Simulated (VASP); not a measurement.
Write the native input for VASP 6.6.1 that does the following.

| Property | Result |
| --- | --- |
| Task | single point |
| Functional | PBEsol |
| Potentials or basis | VASP PAW PBE potentials, release 64 (Ni, O) |
| Cutoff | 520 eV |
| k mesh | 8 × 8 × 14 |
| Occupations | gaussian, width 0.15 eV |
| Spin | no spin polarisation |
| Dipole correction | no |
| Further INCAR settings | ALGO = Fast; EDIFF = 1e-07; NBANDS = 36 |

The structure of Ni3O4 lies in POSCAR:

```
Ni3O4
1.0
    2.9242323582     -3.9238236797      0.0000000000
    2.9242323582      3.9238236797      0.0000000000
    0.0000000000      0.0000000000      2.8472645958
Ni O
3 4
Direct
    0.4994387951      0.0006015007      0.5000000000
    0.0006015007      0.4994387951      0.5000000000
    0.0095790614      0.0095790614      0.0000000000
    0.7699354529      0.7699354529      0.5000000000
    0.1941576877      0.1941576877      0.5000000000
    0.2374732500      0.7631443554      0.0000000000
    0.7631443554      0.2374732500      0.0000000000
```

This cell differs from its parent crystal: atoms displaced along a vibrational mode.

One way to write it, as run:

INCAR

```
ALGO = Fast
EDIFF = 1E-7
ENCUT = 520
GGA = PS
ISIF = 2
ISMEAR = 0
LASPH = T
LCHARG = F
LREAL = F
LWAVE = F
NBANDS = 36
NELM = 60
PREC = Accurate
SIGMA = 0.15
```

KPOINTS

```
k-points
0
Gamma
  8 8 14
```

Potentials or basis: VASP PAW PBE potentials, release 64 (Ni, O).

Run with:

```sh
$ cat potpaw_PBE.64/Ni/POTCAR potpaw_PBE.64/O/POTCAR > POTCAR
$ mpirun -np 1 vasp_std > vasp.out
```

Results of the run:

- Pressure: 1.9 GPa
- Largest force: 3.948 eV/Å
- Band gap on the k mesh: zero (bands 27 and 28 overlap by 0.31 eV)

Caveat: the cell differs from its parent crystal (atoms displaced along a vibrational mode); the PAW data sets were made with another functional, which shifts forces and pressure a little; the run has no spin polarisation; semilocal functionals often make such compounds metallic where correlation or magnetic order opens a gap, which also shifts bond lengths.

Wall time 12 min on 1 thread of Oxide Virtual Turin-like Processor (shared host), peak memory 0.36 GiB.
